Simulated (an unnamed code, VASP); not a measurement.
# Two plane-wave programs on Al

```
Al
1.0
     4.63622    0.00000    0.00000
    -2.31811    4.01509    0.00000
     0.00000    0.00000    2.86850
Al
3
Cartesian
  2.3181 4.0151 0.0000
  0.0000 2.6767 1.4343
  2.3181 1.3384 1.4343
```

Alike in both runs: task single point; functional LDA; k mesh 9 × 9 × 13; occupations fermi-dirac, width 0.1 eV; no spin polarisation.

|  | VASP | unnamed code |
| --- | --- | --- |
| version | VASP 6.6.1 | unnamed code |
| potentials or method | VASP PAW LDA potentials, release 64 (Al), cutoff 520 eV | plane waves (420 eV) with PAW, scalar-relativistic |
| valence electrons in the cell | 9 | 9 |

```tsv
	VASP	unnamed code	unnamed code less VASP
pressure (GPa)	-4.8	-4.8	-0.03
traceless stress, the component that is largest in VASP (GPa)	-1.38	-1.37	+0.007
```

LDA's correlation is that of Perdew and Zunger in VASP and of Perdew and Wang (1992) in the unnamed code.
